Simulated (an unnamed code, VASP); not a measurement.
**Two plane-wave programs on Li2TiO2**

```xyz
5
Lattice="4.5192 0.0000 0.0000 0.0000 4.5192 0.0000 0.0000 0.0000 3.1243" Properties=species:S:1:pos:R:3 pbc="T T T"
Li    2.2596    0.0000    0.0000
Li    0.0000    2.2596    0.0000
Ti    0.0000    0.0000    0.0000
O     0.0000    0.0000    1.5621
O     2.2596    2.2596    0.0000
```

Alike in both runs: task relaxation of cell and atoms; functional PBE; k mesh 4 × 4 × 6; occupations gaussian, width 0.1 eV; collinear spin.

|  | VASP | unnamed code |
| --- | --- | --- |
| version | VASP 6.6.1 | unnamed code |
| potentials or method | VASP PAW PBE potentials, release 64 (Li_sv, Ti_sv, O), cutoff 600 eV | scalar-relativistic, plane waves, PAW |
| valence electrons in the cell | 30 | 30 |

```csv
,VASP,unnamed code,unnamed code less VASP
"gap on the k mesh at the Fermi level, each at its own relaxed structure (eV)",none,none,-
net moment per atom (μB),0.39,0.39,-0.001
size of the moment on the site where the two differ most (μB),1.40,0.90,-0.500
relaxed volume (Å³/atom),15.74,15.92,+0.181
relaxed cell length with the largest relative difference (Å),4.594,4.614,+0.0203
```

Site moments also hang on the region over which each program counts them. A gap of «none» marks a metal or a gap that the smearing closes.

Noted on VASP's run: the cutoff is short for stress, so the pressure is rough; the volume moved by over 15 %.

Run times:

|  | VASP | unnamed code |
| --- | --- | --- |
| wall time | not given | 41 s |
| run on | 1 core | 1 thread |
| processor | Intel Xeon Platinum 8259CL (Skylake/Cascade Lake) | Intel Xeon Platinum 8488C (Sapphire Rapids) |
| launch command | `mpirun -np 1 vasp_std > vasp.out` | `dft run input.yaml --threads 1 --pin off --max-ram 2560MiB --backend cpu --events-out ev --progress --plain --runs-dir out` |

Each run was timed once on a host shared with other jobs, which can slow it. The unnamed code's time covers its whole relaxation, of 10 steps. The unnamed code was a development build.
